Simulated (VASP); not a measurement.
# BN (Fmm2) in VASP: settings compared

Aim: see how the results for BN move with the level of theory and the settings. Levels: HSE06, PBE0. Tasks: single point.

Program: VASP 6.6.1. These are calculated values, not measurements. Logs are shortened: lines on timing, memory, paths and dates and some standing lists are left out, and cuts for length are marked.

### 1 The cell of the first run

Symmetry: Fmm2, No. 42, orthorhombic system. Conventional cell: a = 2.503 Å, b = 6.991 Å, c = 4.332 Å, α = 90.00°, β = 90.00°, γ = 90.00°. Within 1.9 Å of B (site symmetry mm2) lie 3 N at 1.44 Å. Within 1.9 Å of N (site symmetry mm2) lie 3 B at 1.44 Å.

### 2 Single point, HSE06

POSCAR reads:

```
BN
1.0
    0.0000000000      3.4953160000      2.1660910000
    1.2516320000      0.0000000000      2.1660910000
    1.2516320000      3.4953160000      0.0000000000
B N
1 1
Direct
    0.0000490000      0.0000490000      0.9999510000
    0.6666666667      0.6666666667      0.3333333333
```

INCAR.step1 reads:

```
SYSTEM = BN
PREC = Accurate
ENCUT = 520
EDIFF = 1E-5
ISMEAR = 0
SIGMA = 0.01
LREAL = .False.
LASPH = .True.
NELM = 120
ALGO = Normal
ISIF = 2
LWAVE = .True.
NBANDS = 11
GGA = PE
GGA_COMPAT = .False.
```

INCAR.step2 reads:

```
SYSTEM = BN
PREC = Accurate
ENCUT = 520
EDIFF = 1E-6
ISMEAR = 0
SIGMA = 0.01
LREAL = .False.
LASPH = .True.
NELM = 120
ALGO = Normal
ISIF = 2
LWAVE = .False.
LCHARG = .True.
GGA = PE
LHFCALC = .True.
HFSCREEN = 0.2079
PRECFOCK = Normal
LELF = .True.
LVHAR = .True.
NBANDS = 11
ISTART = 1
GGA_COMPAT = .False.
```

KPOINTS reads:

```
Automatic mesh
0
Gamma
  6 6 6
  0 0 0
```

Potentials or basis: VASP PAW PBE potentials, release 64 (B, N).

Launch:

```bash
> cat potpaw_PBE.64/B/POTCAR potpaw_PBE.64/N/POTCAR > POTCAR
> cp INCAR.step1 INCAR
> mpirun -np 1 vasp_std > vasp.out
> cp INCAR.step2 INCAR
> mpirun -np 1 vasp_std > vasp.out
```

OUTCAR:

```text
SYSTEM = BN
   PREC = Accurate
   ENCUT = 520
   EDIFF = 1E-6
   ISMEAR = 0
   LREAL = .False.
   LASPH = .True.
   NELM = 120
   ISIF = 2
   GGA = PE
   LHFCALC = .True.
   HFSCREEN = 0.2079
   PRECFOCK = Normal
   ISTART = 1

 ion  position               nearest neighbor table
   1  0.000  0.000  1.000-   2 1.44   2 1.44   2 1.44
   2  0.667  0.667  0.333-   1 1.44   1 1.44   1 1.44

  LATTYP: Found a face centered orthorhombic cell.
 ALAT       =     2.5032640000
 B/A-ratio  =     1.7306133113
 C/A-ratio  =     2.7926067726

  Lattice vectors:

 A1 = (   0.0000000000,   3.4953160000,   2.1660910000)
 A2 = (  -1.2516320000,   3.4953160000,   0.0000000000)
 A3 = (  -1.2516320000,   0.0000000000,   2.1660910000)

Analysis of symmetry for initial positions (statically):
=====================================================================
 Subroutine PRICEL returns:
 Original cell was already a primitive cell.

 Routine SETGRP: Setting up the symmetry group for a
 face centered orthorhombic supercell.

 Subroutine GETGRP returns: Found  4 space group operations
 (whereof  4 operations were pure point group operations)
 out of a pool of  8 trial point group operations.

The static configuration has the point symmetry C_2v.

Analysis of symmetry for dynamics (positions and initial velocities):
=====================================================================
 Subroutine PRICEL returns:
 Original cell was already a primitive cell.

 Routine SETGRP: Setting up the symmetry group for a
 face centered orthorhombic supercell.

 Subroutine GETGRP returns: Found  4 space group operations
 (whereof  4 operations were pure point group operations)
 out of a pool of  8 trial point group operations.

The dynamic configuration has the point symmetry C_2v.

 Subroutine INISYM returns: Found  4 space group operations
 (whereof  4 operations are pure point group operations),
 and found     1 'primitive' translations

----------------------------------------------------------------------------------------

                                     Primitive cell

  volume of cell :      18.9526

  direct lattice vectors                    reciprocal lattice vectors
     0.000000000  3.495316000  2.166091000    -0.399478441  0.143048583  0.230830561
     1.251632000  0.000000000  2.166091000     0.399478441 -0.143048583  0.230830561
     1.251632000  3.495316000  0.000000000     0.399478441  0.143048583 -0.230830561

  length of vectors
     4.112077840  2.501705995  3.712656273     0.483041064  0.483041064  0.483041064

  position of ions in fractional coordinates (direct lattice)
     0.000049000  0.000049000  0.999951000
     0.666666667  0.666666667  0.333333333

  ion indices of the primitive-cell ions
   primitive index   ion index
                 1           1
                 2           2

----------------------------------------------------------------------------------------

 KPOINTS: Automatic mesh

Automatic generation of k-mesh.
 Grid dimensions read from file:
 generate k-points for:    6    6    6

 Generating k-lattice:

  Cartesian coordinates                     Fractional coordinates (reciprocal lattice)
    -0.066579740  0.023841430  0.038471760     0.166666667  0.000000000  0.000000000
     0.066579740 -0.023841430  0.038471760     0.000000000  0.166666667  0.000000000
     0.066579740  0.023841430 -0.038471760    -0.000000000 -0.000000000  0.166666667

  Length of vectors
     0.080506844  0.080506844  0.080506844

  Shift w.r.t. Gamma in fractional coordinates (k-lattice)
     0.000000000  0.000000000  0.000000000

 Subroutine IBZKPT returns following result:
 ===========================================

 Found     46 irreducible k-points:

 Following reciprocal coordinates:
            Coordinates               Weight
  0.000000  0.000000  0.000000      1.000000
  0.166667  0.000000  0.000000      8.000000
  0.333333  0.000000  0.000000      8.000000
  0.500000  0.000000  0.000000      4.000000
  0.166667  0.166667  0.000000      2.000000
  0.333333  0.166667  0.000000      8.000000
[... 16 lines left out ...]
 -0.166667  0.166667  0.166667      8.000000
  0.500000  0.333333  0.166667      4.000000
 [... further k-points ...]
   k-points           NKPTS =     46   k-points in BZ     NKDIM =    216   number of bands    NBANDS=     11
   number of dos      NEDOS =    301   number of ions     NIONS =      2
   total plane-waves  NPLWV =  17920
   dimension x,y,z NGX =    32 NGY =   20 NGZ =   28
   dimension x,y,z NGXF=    64 NGYF=   40 NGZF=   56
   ions per type =               1   1
   NGX,Y,Z   is equivalent  to a cutoff of  12.94, 13.29, 12.54 a.u.
   NGXF,Y,Z  is equivalent  to a cutoff of  25.87, 26.58, 25.08 a.u.
 SYSTEM =  BN
   PREC   = accura    normal or accurate (medium, high low for compatibility)
   ISTART =      1    job   : 0-new  1-cont  2-samecut
   ICHARG =      0    charge: 1-file 2-atom 10-const
   ISPIN  =      1    spin polarized calculation?
   LNONCOLLINEAR =      F non collinear calculations
   LSORBIT =      F    spin-orbit coupling
   LASPH  =      T    aspherical Exc in radial PAW
   ENCUT  =  520.0 eV  38.22 Ry    6.18 a.u.   7.65  4.65  6.90*2*pi/ulx,y,z
   NELM   =    120;   NELMIN=  2; NELMDL=  0     # of ELM steps
   EDIFF  = 0.1E-05   stopping-criterion for ELM
   LREAL  =      F    real-space projection
   EDIFFG = 0.1E-04   stopping-criterion for IOM
   NSW    =      0    number of steps for IOM
   IBRION =     -1    ionic relax: 0-MD 1-quasi-New 2-CG
   NFREE  =      0    steps in history (QN), initial steepest desc. (CG)
   ISIF   =      2    stress and relaxation
   ISYM   =      3    0-nonsym 1-usesym 2-fastsym
   POTIM  = 0.5000    time-step for ionic-motion
   TEBEG  =    0.0;   TEEND  =   0.0 temperature during run
   PSTRESS=    0.0 pullay stress
   NELECT =       8.0000    total number of electrons
   NUPDOWN=      -1.0000    fix difference up-down
   EMIN   =  10.00;   EMAX   =-10.00  energy-range for DOS
   EFERMI =   0.00;   METHOD = LEGACY
   ISMEAR =     0;   SIGMA  =   0.01  broadening in eV -4-tet -1-fermi 0-gaus
   EFERMI_NEDOS =   21; number of points for ismear=-14 and -15
   IALGO  =     38    algorithm
   IMIX   =      1    mixing-type and parameters
     AMIX     =   0.40;   BMIX     =  1.00
     AMIX_MAG =   1.60;   BMIX_MAG =  1.00
  volume/ion in A,a.u.               =       9.48        63.95
  Fermi-wavevector in a.u.,A,eV,Ry     =   1.228047  2.320672 20.518930  1.508099
  Thomas-Fermi vector in A             =   2.362987
   LORBIT       =      0    0 simple, 1 ext, 2 COOP (PROOUT), +10 PAW based schemes
   GGA     = PE    functional components
   LHFCALC =     T    Hartree Fock is set to
   PRECFOCK=normal    Normal, Fast or Accurate (Low or Medium for compatibility)
   ENCUT4O =  -1.0   cutoff for four orbital integrals eV
   NKREDX  =     1    reduce k-point grid by
   NKREDY  =     1    reduce k-point grid by
   NKREDZ  =     1    reduce k-point grid by
   AEXX    =    0.2500 exact exchange contribution
   HFSCREEN=    0.2079 screening length (either q_TF or 0.3 A-1)
   HFSCREENC=   0.2079 screening length for correlation (either q_TF or 0.3 A-1)
   ENCUTFOCK=  -1.0 apply spherical cutoff to Coloumb kernel
   IVDW    =     0    specifies the selected vdW correction
   LEPSILON=     F    determine dielectric tensor
   LRPA    =     F    only Hartree local field effects (RPA)
 non-spin polarized calculation
 Gauss-broadening in eV      SIGMA  =   0.01
  energy-cutoff  :      520.00
  volume of cell :       18.95
 maximum number of plane-waves:       522
 NGX is ok and might be reduce to    32

 number of electron       8.0000000 magnetization

 Free energy of the ion-electron system (eV)
  ---------------------------------------------------
  ext. energy  EPLUGINS =         0.00000000
  ---------------------------------------------------
  free energy    TOTEN  =       -20.39766429 eV

  energy without entropy =      -20.39766429  energy(sigma->0) =      -20.39766429

 E-fermi :   1.2847     XC(G=0):  -8.0600

 val. band max:        1.1877726313   @ k =   0.5000  -0.3333   0.1667
 cond. band min:       6.2557613384   @ k =   0.0000   0.5000   0.5000
 fundamental gap:      5.0679887071
 Fermi energy:         1.2847192947

 k-point     1 :       0.0000    0.0000    0.0000
  band No.  band energies     occupation
      1     -18.4982      2.00000
      2      -3.7366      2.00000
      3      -0.4937      2.00000
      4      -0.4837      2.00000
      5       7.1735      0.00000
      6      14.4354      0.00000
      7      14.5008      0.00000
      8      16.3872      0.00000
      9      17.4464      0.00000
     10      28.5645      0.00000
     11      29.8413      0.00000

 k-point     2 :       0.1667    0.0000    0.0000
  band No.  band energies     occupation
      1     -17.9057      2.00000
      2      -3.1379      2.00000
      3      -2.6202      2.00000
      4      -1.4462      2.00000
      5       8.3644      0.00000
      6      14.1298      0.00000
      7      14.3918      0.00000
      8      16.8063      0.00000
      9      19.1386      0.00000
     10      25.2896      0.00000
     11      29.2772      0.00000

 k-point     3 :       0.3333    0.0000    0.0000
  band No.  band energies     occupation
      1     -16.3203      2.00000
      2      -6.5280      2.00000
      3      -2.9198      2.00000
      4      -1.4033      2.00000
      5       9.5043      0.00000
      6      11.7263      0.00000
      7      14.0239      0.00000
      8      20.7826      0.00000
      9      21.9782      0.00000
     10      22.4056      0.00000
     11      26.7867      0.00000
[... 267 lines left out ...]
 k-point    23 :      -0.1667    0.1667    0.1667
  band No.  band energies     occupation
      1     -15.1813      2.00000
      2      -7.8104      2.00000
      3      -4.7766      2.00000
      4       0.2637      2.00000
      5       7.8600      0.00000
      6      12.9638      0.00000
      7      15.9144      0.00000
      8      17.0997      0.00000
      9      21.0615      0.00000
     10      24.4536      0.00000
     11      25.9793      0.00000

 k-point    24 :       0.5000    0.3333    0.1667
  band No.  band energies     occupation
      1     -16.3186      2.00000
      2      -6.5692      2.00000
      3      -2.9225      2.00000
      4      -1.3824      2.00000
      5       9.8899      0.00000
      6      11.7686      0.00000
      7      14.1616      0.00000
      8      19.5014      0.00000
      9      22.0128      0.00000
     10      23.6853      0.00000
     11      26.0084      0.00000

 [... further k-points ...]

------------------------ aborting loop because EDIFF is reached ----------------------------------------

  FORCE on cell =-STRESS in cart. coord.  units (eV):
  Direction    XX          YY          ZZ          XY          YZ          ZX
  --------------------------------------------------------------------------------------
  -------------------------------------------------------------------------------------
  Total       -0.3116941      0.1455319     -0.3087314      0.0000000      0.0000000      0.0000000
  in kB      -26.3493165     12.3026568    -26.0988590      0.0000000      0.0000000      0.0000000
  external PRESSURE =     -13.3818396 kB  Pullay stress =       0.0000000 kB

 VOLUME and BASIS-vectors are now :
 -----------------------------------------------------------------------------
  energy-cutoff  :      520.00
  volume of cell :       18.95
      direct lattice vectors                 reciprocal lattice vectors
     0.000000000  3.495316000  2.166091000    -0.399478441  0.143048583  0.230830561
     1.251632000  0.000000000  2.166091000     0.399478441 -0.143048583  0.230830561
     1.251632000  3.495316000  0.000000000     0.399478441  0.143048583 -0.230830561

 POSITION                                       TOTAL-FORCE (eV/Angst)
 -----------------------------------------------------------------------------------
      1.25163      3.49532      0.00021         0.000000      0.000000      0.012474
      1.25163      3.49532      2.88812         0.000000      0.000000     -0.012474
 -----------------------------------------------------------------------------------
    total drift:                                0.000006     -0.000011     -0.000035

  FREE ENERGIE OF THE ION-ELECTRON SYSTEM (eV)
  ---------------------------------------------------
  free  energy   TOTEN  =       -20.3976642872 eV

  energy  without entropy=      -20.3976642872  energy(sigma->0) =      -20.39766429
```

Wall time 33 min (1 thread of AMD EPYC 9755, shared host); peak memory 0.21 GiB.

What came out:

| Quantity | Value |
| --- | --- |
| Free energy | -20.3977 eV |
| Pressure | -1.3 GPa |
| Largest force | 0.012 eV/Å |
| Band gap on the k mesh | 5.07 eV (least direct gap 5.93 eV) |

Forces on the atoms (eV/Å):
```
B    0.000  0.000  0.012
N    0.000  0.000 -0.012
```

Caveat: the k points lie up to 0.51 Å⁻¹ apart; the PAW data sets were made with another functional, which shifts forces and pressure a little. A k mesh can miss the band edges.

### 3 Single point, PBE0

POSCAR is that of step 2.

INCAR.step1, as its differences from that of step 2:

```diff
@@ -12,4 +12,5 @@
 LWAVE = .True.
+LCHARG = .False.
+GGA = PE
 NBANDS = 11
-GGA = PE
 GGA_COMPAT = .False.
```

INCAR.step2 reads:

```
SYSTEM = BN
PREC = Accurate
ENCUT = 520
EDIFF = 1E-6
ISMEAR = 0
SIGMA = 0.01
LREAL = .False.
LASPH = .True.
NELM = 120
ALGO = Normal
ISIF = 2
LWAVE = .False.
LCHARG = .False.
GGA = PE
LHFCALC = .True.
AEXX = 0.25
PRECFOCK = Normal
ISTART = 1
NBANDS = 11
GGA_COMPAT = .False.
```

KPOINTS is that of step 2.

Potentials or basis: VASP PAW PBE potentials, release 64 (B, N).

Launch:

```bash
> cat potpaw_PBE.64/B/POTCAR potpaw_PBE.64/N/POTCAR > POTCAR
> cp INCAR.step1 INCAR
> mpirun -np 1 vasp_std > vasp.out
> cp INCAR.step2 INCAR
> mpirun -np 1 vasp_std > vasp.out
```

It took 32 min on 1 thread of AMD EPYC 9755, shared host; peak memory 0.11 GiB.

Results (log left out):

* Free energy: -21.3549 eV
* Pressure: -1.4 GPa
* Largest force: 0.012 eV/Å
* Band gap on the k mesh: 5.84 eV (least direct gap 6.71 eV)

Forces on the atoms (eV/Å):
```
B    0.000  0.000  0.012
N    0.000  0.000 -0.012
```

Stress tensor (GPa, compression positive):
```
-2.67  0.00  0.00
 0.00  1.07  0.00
 0.00  0.00 -2.65
```

Levels at points of the mesh, in eV from the valence-band top:
```csv
k point,band 1,band 2,band 3,band 4,band 5,band 6,band 7,band 8
"(0.00, 0.00, 0.00)",-19.71,-4.94,-1.69,-1.68,6.73,14.04,14.11,16.00
"(0.50, 0.00, 0.00)",-16.26,-9.95,-4.73,-1.11,6.72,12.17,15.58,17.90
"(0.50, 0.50, 0.00)",-16.30,-10.04,-4.72,-0.57,8.04,11.69,14.36,15.86
"(0.50, 0.00, 0.50)",-19.50,-6.72,-1.71,-1.68,11.93,13.99,14.07,14.48
"(0.00, 0.50, 0.50)",-16.20,-9.85,-4.76,-1.60,5.84,12.24,16.89,21.42
```

Caveat: the k points lie up to 0.51 Å⁻¹ apart; the PAW data sets were made with another functional, which shifts forces and pressure a little. A k mesh can miss the band edges.
